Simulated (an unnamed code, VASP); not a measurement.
Mo: VASP beside the unnamed code

INCAR

```
ALGO     = Normal         # electronic algorithm
EDIFF    = 1E-7           # SCF threshold, eV
ENCUT    = 520            # plane-wave cutoff, eV
ISIF     = 2              # what is computed and relaxed
ISMEAR   = -1             # smearing method
LASPH    = T              # aspherical terms in the spheres
LCHARG   = F              # write CHGCAR
LREAL    = F              # projectors in reciprocal space
LWAVE    = F              # write WAVECAR
NBANDS   = 28             # bands
NELM     = 100            # most SCF steps
PREC     = Accurate       # precision mode
SIGMA    = 0.1            # smearing width, eV
```

KPOINTS

```
k-points
0
Gamma
  9 9 14
```

POSCAR

```
Mo
1.0
    4.7133526163      0.0000000000      0.0000000000
   -2.3566763082      4.0818831027      0.0000000000
    0.0000000000      0.0000000000      2.5840608304
Mo
3
Direct
    0.0000000000      1.0000000000      1.0000000000
    0.3333333333      0.6666666667      0.5000000000
    0.6666666667      0.3333333333      0.5000000000
```

Input for the unnamed code:

```yaml
crystal:
  lattice:
    - [4.7133526163, 0.0, 0.0]
    - [-2.3566763082, 4.0818831027, 0.0]
    - [0.0, 0.0, 2.5840608304]
  atoms:
    - { symbol: Mo, position: [0.0, 1.0, 1.0] }
    - { symbol: Mo, position: [0.3333333333, 0.6666666667, 0.5] }
    - { symbol: Mo, position: [0.6666666667, 0.3333333333, 0.5] }
hamiltonian:
  xc: lda
  pseudopotentials:
    kind: paw
    paw:
      Mo: "pseudopotentials/Mo.paw"
basis:
  ecutwfc: 420
  fft_grid_basis: typed
kpoints:
  mp_grid: { grid: [9, 9, 14], shift: [0, 0, 0] }
magnetization:
  spin_polarized: false
scf:
  occupations: { method: fermi_dirac, width: 0.1 }
  lower_state_search: "off"
output:
  stress: true
  write_density: true
  write_potential: true
  elf: true
  volumetric_format: npy
```

Alike in both runs: task single point; functional LDA; k mesh 9 × 9 × 14; occupations fermi-dirac, width 0.1 eV; no spin polarisation.

|  | VASP | unnamed code |
| --- | --- | --- |
| version | VASP 6.6.1 | unnamed code |
| potentials or method | VASP PAW LDA potentials, release 64 (Mo_sv), cutoff 520 eV | plane waves (420 eV) with PAW, scalar-relativistic |
| valence electrons in the cell | 42 | 42 |

```tsv
	VASP	unnamed code	unnamed code less VASP
pressure (GPa)	-16.6	-17.5	-0.88
traceless stress, the component that is largest in VASP (GPa)	-2.10	-2.27	-0.169
```

LDA's correlation is that of Perdew and Zunger in VASP and of Perdew and Wang (1992) in the unnamed code.
